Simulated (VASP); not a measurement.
# Rh in VASP: notebook

Rh is run at these levels: LDA, PBE; tasks: single point.

Everything below comes from runs of VASP 6.6.1. Logs are shortened: lines on timing, memory, paths and dates and some standing lists are left out, and cuts for length are marked.

### 1 The cell of the first run

Symmetry: P6_3/mmc, No. 194, hexagonal system. The conventional cell has a = 2.724 Å, b = 2.724 Å, c = 4.418 Å, α = 90.00°, β = 90.00°, γ = 120.00°. Rh (site symmetry -6m2) has 12 Rh at 2.71 to 2.72 Å within 3.6 Å.

This isn't the form of Rh at room conditions, which is fcc.

### 2 Single point, LDA (strained)

Contents of INCAR:

```
SYSTEM = Rh
  PREC = Accurate
  ENCUT = 520
  EDIFF = 1E-6
  ISMEAR = 0
  SIGMA = 0.1
  LREAL = .False.
  LASPH = .True.
  NELM = 80
  ALGO = Fast
  ISIF = 2
  LWAVE = .False.
  LCHARG = .False.
  NBANDS = 22
```

Contents of KPOINTS:

```
Automatic mesh
0
Gamma
  18 18 10
  0 0 0
```

Contents of POSCAR:

```
Rh
1.0
    2.7244246925      0.0000000000      0.0000000000
   -1.3622123462      2.3594209945      0.0000000000
    0.0000000000      0.0000000000      4.4178606264
Rh
2
Direct
    0.6666666700      0.3333333300      0.7500000000
    0.3333333300      0.6666666700      0.2500000000
```

Potentials or basis: VASP PAW LDA potentials, release 64 (Rh_pv).

Run with:

```sh
cat potpaw_LDA.64/Rh_pv/POTCAR > POTCAR
mpirun -np 1 vasp_std > vasp.out
```

OUTCAR:

```text
SYSTEM = Rh
   PREC = Accurate
   ENCUT = 520
   EDIFF = 1E-6
   ISMEAR = 0
   LREAL = .False.
   LASPH = .True.
   NELM = 80
   ISIF = 2

 ion  position               nearest neighbor table
   1  0.667  0.333  0.750-   2 2.71   2 2.71   2 2.71   2 2.71   2 2.71   2 2.71
   2  0.333  0.667  0.250-   1 2.71   1 2.71   1 2.71   1 2.71   1 2.71   1 2.71

  LATTYP: Found a hexagonal cell.
 ALAT       =     2.7244246925
 C/A-ratio  =     1.6215756077

  Lattice vectors:

 A1 = (   2.7244246925,   0.0000000000,   0.0000000000)
 A2 = (  -1.3622123462,   2.3594209945,   0.0000000000)
 A3 = (   0.0000000000,   0.0000000000,   4.4178606264)

Analysis of symmetry for initial positions (statically):
=====================================================================
 Subroutine PRICEL returns:
 Original cell was already a primitive cell.

 Routine SETGRP: Setting up the symmetry group for a
 hexagonal supercell.

 Subroutine GETGRP returns: Found 24 space group operations
 (whereof 12 operations were pure point group operations)
 out of a pool of 24 trial point group operations.

The static configuration has the point symmetry D_3d.
 The point group associated with its full space group is D_6h.

Analysis of symmetry for dynamics (positions and initial velocities):
=====================================================================
 Subroutine PRICEL returns:
 Original cell was already a primitive cell.

 Routine SETGRP: Setting up the symmetry group for a
 hexagonal supercell.

 Subroutine GETGRP returns: Found 24 space group operations
 (whereof 12 operations were pure point group operations)
 out of a pool of 24 trial point group operations.

The dynamic configuration has the point symmetry D_3d.
 The point group associated with its full space group is D_6h.

 Subroutine INISYM returns: Found 24 space group operations
 (whereof 12 operations are pure point group operations),
 and found     1 'primitive' translations

----------------------------------------------------------------------------------------

                                     Primitive cell

  volume of cell :      28.3983

  direct lattice vectors                    reciprocal lattice vectors
     2.724424692  0.000000000  0.000000000     0.367049969  0.211916399  0.000000000
    -1.362212346  2.359420995  0.000000000     0.000000000  0.423832797  0.000000000
     0.000000000  0.000000000  4.417860626     0.000000000  0.000000000  0.226353904

  length of vectors
     2.724424692  2.724424693  4.417860626     0.423832797  0.423832797  0.226353904

  position of ions in fractional coordinates (direct lattice)
[... 79 lines left out ...]
   EDIFF  = 0.1E-05   stopping-criterion for ELM
   LREAL  =      F    real-space projection
   EDIFFG = 0.1E-04   stopping-criterion for IOM
   NSW    =      0    number of steps for IOM
   IBRION =     -1    ionic relax: 0-MD 1-quasi-New 2-CG
   NFREE  =      0    steps in history (QN), initial steepest desc. (CG)
   ISIF   =      2    stress and relaxation
   ISYM   =      2    0-nonsym 1-usesym 2-fastsym
   POTIM  = 0.5000    time-step for ionic-motion
   TEBEG  =    0.0;   TEEND  =   0.0 temperature during run
   PSTRESS=    0.0 pullay stress
   NELECT =      30.0000    total number of electrons
   NUPDOWN=      -1.0000    fix difference up-down
   EMIN   =  10.00;   EMAX   =-10.00  energy-range for DOS
   EFERMI =   0.00;   METHOD = LEGACY
   ISMEAR =     0;   SIGMA  =   0.10  broadening in eV -4-tet -1-fermi 0-gaus
   EFERMI_NEDOS =   21; number of points for ismear=-14 and -15
   IALGO  =     68    algorithm
   IMIX   =      4    mixing-type and parameters
     AMIX     =   0.40;   BMIX     =  1.00
     AMIX_MAG =   1.60;   BMIX_MAG =  1.00
  volume/ion in A,a.u.               =      14.20        95.82
  Fermi-wavevector in a.u.,A,eV,Ry     =   1.667316  3.150770 37.823401  2.779942
  Thomas-Fermi vector in A             =   2.753359
   LORBIT       =      0    0 simple, 1 ext, 2 COOP (PROOUT), +10 PAW based schemes
   GGA     = CA    functional components
   LHFCALC =     F    Hartree Fock is set to
   AEXX    =    0.0000 exact exchange contribution
   IVDW    =     0    specifies the selected vdW correction
   LEPSILON=     F    determine dielectric tensor
   LRPA    =     F    only Hartree local field effects (RPA)
 non-spin polarized calculation
 RMM-DIIS sequential band-by-band and
 Gauss-broadening in eV      SIGMA  =   0.10
  energy-cutoff  :      520.00
  volume of cell :       28.40
 maximum number of plane-waves:       782
   NGX = 11   NGY = 11   NGZ = 17

 number of electron      30.0000009 magnetization

 Free energy of the ion-electron system (eV)
  ---------------------------------------------------
  ext. energy  EPLUGINS =         0.00000000
  ---------------------------------------------------
  free energy    TOTEN  =       -17.19204737 eV

  energy without entropy =      -17.17491356  energy(sigma->0) =      -17.18348047

 E-fermi :  11.2156     XC(G=0): -14.1462

 val. band max:       11.2116248046   @ k =   0.2778   0.0000   0.4000
 cond. band min:      11.2178862917   @ k =   0.0000   0.0000   0.3000
 fundamental gap:      0.0062614871
 Fermi energy:        11.2155502150

 k-point     1 :       0.0000    0.0000    0.0000
  band No.  band energies     occupation
      1     -35.6651      2.00000
      2     -35.0634      2.00000
      3     -35.0634      2.00000
      4     -34.9865      2.00000
      5     -34.9667      2.00000
      6     -34.9667      2.00000
[... 589 lines left out ...]
     21      22.8570      0.00000
     22      25.8318      0.00000

 [... further k-points ...]

------------------------ aborting loop because EDIFF is reached ----------------------------------------

  FORCE on cell =-STRESS in cart. coord.  units (eV):
  Direction    XX          YY          ZZ          XY          YZ          ZX
  --------------------------------------------------------------------------------------
  -------------------------------------------------------------------------------------
  Total       -2.9334424     -2.9334424     -3.3092301     -0.0000000      0.0000000      0.0000000
  in kB     -165.4991952   -165.4991952   -186.7004195     -0.0000000      0.0000000      0.0000000
  external PRESSURE =    -172.5662700 kB  Pullay stress =       0.0000000 kB

 VOLUME and BASIS-vectors are now :
 -----------------------------------------------------------------------------
  energy-cutoff  :      520.00
  volume of cell :       28.40
      direct lattice vectors                 reciprocal lattice vectors
     2.724424692  0.000000000  0.000000000     0.367049969  0.211916399  0.000000000
    -1.362212346  2.359420995  0.000000000     0.000000000  0.423832797  0.000000000
     0.000000000  0.000000000  4.417860626     0.000000000  0.000000000  0.226353904

 POSITION                                       TOTAL-FORCE (eV/Angst)
 -----------------------------------------------------------------------------------
      1.36221      0.78647      3.31340         0.000000      0.000000      0.000000
     -0.00000      1.57295      1.10447        -0.000000     -0.000000      0.000000
 -----------------------------------------------------------------------------------
    total drift:                               -0.000005      0.000003     -0.000000

  FREE ENERGIE OF THE ION-ELECTRON SYSTEM (eV)
  ---------------------------------------------------
  free  energy   TOTEN  =       -17.1920473719 eV

  energy  without entropy=      -17.1749135583  energy(sigma->0) =      -17.18348047
```

OSZICAR:

```text
N       E                     dE             d eps       ncg     rms          rms(c)
DAV:   1     0.325198634194E+03    0.32520E+03   -0.19001E+04  9798   0.158E+03
DAV:   2    -0.111175969648E+02   -0.33632E+03   -0.32452E+03 10098   0.472E+02
DAV:   3    -0.182774189489E+02   -0.71598E+01   -0.71165E+01 11400   0.778E+01
DAV:   4    -0.183250896993E+02   -0.47671E-01   -0.47666E-01 11070   0.640E+00
DAV:   5    -0.183258355453E+02   -0.74585E-03   -0.74584E-03 11508   0.827E-01    0.140E+01
RMM:   6    -0.172307016535E+02    0.10951E+01   -0.25931E+00 10063   0.133E+01    0.456E+00
RMM:   7    -0.172006643553E+02    0.30037E-01   -0.90421E-02 10343   0.225E+00    0.211E+00
RMM:   8    -0.171927661687E+02    0.78982E-02   -0.20075E-02 10702   0.147E+00    0.334E-01
RMM:   9    -0.171920142542E+02    0.75191E-03   -0.26177E-03 11405   0.465E-01    0.257E-02
RMM:  10    -0.171920458167E+02   -0.31562E-04   -0.22229E-04 11587   0.157E-01    0.120E-02
RMM:  11    -0.171920470448E+02   -0.12281E-05   -0.16876E-05 12169   0.401E-02    0.227E-03
RMM:  12    -0.171920473719E+02   -0.32715E-06   -0.39641E-06  8984   0.177E-02
   1 F= -.17192047E+02 E0= -.17183480E+02  d E =-.171338E-01
```

It took 2.6 min on 1 thread of AMD EPYC 7R43 (Zen 3), shared host; peak memory 0.17 GiB.

What came out:

```
Free energy            : -17.1920 eV
Pressure               : -17.3 GPa
Band gap on the k mesh : zero (bands 15 and 16 overlap by 2.30 eV)
```

Stress tensor (GPa, compression positive):
```
-16.55   0.00   0.00
  0.00 -16.55   0.00
  0.00   0.00 -18.67
```

Caveat: the cell differs from its parent crystal (strained); the cell stands under tension.

### 3 Single point, PBE (one atom moved)

Contents of INCAR:

```
PREC = Accurate ; ENCUT = 520
EDIFF = 1E-7 ; ISMEAR = 0
SIGMA = 0.1 ; LREAL = False
LASPH = True ; NELM = 60
ALGO = Fast ; ISIF = 2
LWAVE = False ; LCHARG = True
GGA = PE ; LELF = True
LVHAR = True ; NBANDS = 22
```

Contents of KPOINTS:

```
regular mesh
0
Gamma
  15 15 8
```

Contents of POSCAR:

```
Rh
1.0
    2.7309790422      0.0000000000      0.0000000000
   -1.3654895211      2.3650972278      0.0000000000
    0.0000000000      0.0000000000      4.4284890000
Rh
2
Direct
    0.6666666700      0.3333333300      0.7500000000
    0.3250698741      0.6552295081      0.2420311420
```

Potentials or basis: VASP PAW PBE potentials, release 64 (Rh_pv).

Run with:

```sh
cat potpaw_PBE.64/Rh_pv/POTCAR > POTCAR
mpirun -np 1 vasp_std > vasp.out
```

It took 13 min on 1 thread of AMD EPYC 7R43 (Zen 3), shared host; peak memory 0.46 GiB.

Results (log left out):

```
Free energy            : -14.4367 eV
Pressure               : -3.3 GPa
Largest force          : 0.342 eV/Å
Band gap on the k mesh : zero (bands 15 and 16 overlap by 2.14 eV)
```

Forces on the atoms (eV/Å):
```
Rh  -0.028 -0.101 -0.326
Rh   0.028  0.101  0.326
```

Stress tensor (GPa, compression positive):
```
-2.40  0.09  0.04
 0.09 -3.05  0.14
 0.04  0.14 -4.41
```

Levels at points of the mesh, in eV from the Fermi level:
```tsv
k point	band 12	band 13	band 14	band 15	band 16	band 17	band 18	band 19
(0.00, 0.00, 0.00)	-2.39	-2.35	-1.83	-1.71	0.07	0.20	0.76	8.20
(0.00, 0.00, 0.50)	-2.94	-2.94	-2.93	-0.50	-0.44	-0.37	-0.34	14.35
```

Caveat: the cell differs from its parent crystal (one atom moved); the cell stands under tension.
